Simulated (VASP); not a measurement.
Input of a VASP 6.6.1 run:

File INCAR:

```
SYSTEM = CdSe
ALGO = Normal
EDIFF = 1E-8
ENCUT = 500
GGA = PS
GGA_COMPAT = .FALSE.
IBRION = 8
ISIF = 2
ISMEAR = 0
LASPH = .TRUE.
LCHARG = .TRUE.
LEPSILON = .TRUE.
LREAL = .FALSE.
LWAVE = .FALSE.
NELM = 120
NSW = 1
PREC = Accurate
SIGMA = 0.01
```

File KPOINTS:

```
k-points
0
G
  6 6 4
  0 0 0
```

Contents of POSCAR:

```
CdSe
1.0
    4.3029324054      0.0000000000      0.0000000000
   -2.1514662027      3.7264487738      0.0000000000
    0.0000000000      0.0000000000      7.0189897929
Cd Se
2 2
Direct
    0.3333333333      0.6666666667      0.0046040563
    0.6666666667      0.3333333333      0.5046040563
    0.3333333333      0.6666666667      0.3803959437
    0.6666666667      0.3333333333      0.8803959437
```

Potentials or basis: VASP PAW PBE potentials, release 64 (Cd, Se).

Launch:

```sh
$ cat potpaw_PBE.64/Cd/POTCAR potpaw_PBE.64/Se/POTCAR > POTCAR
$ mpirun -np 1 vasp_std > vasp.out
```

What does it give for the electronic dielectric tensor (diagonal)?

17.49, 17.49, 15.69.

Estimate the Born charges (mean of the diagonal).

Cd +2.41; Se -2.41 e.

Estimate the highest phonon frequency at Γ, LO-TO splitting left out.

186 cm⁻¹.

Phonon frequencies in cm⁻¹ (negative: imaginary):
```
              q point                              frequencies
(0.000, 0.000, 0.000)  0 0 0 32 32 121 167 172 172 174 174 186
```

The PBEsol phonon run behind this took 34 min (wall time) on one MPI rank of virtual AMD Turin. The host was shared, so the time is rough.
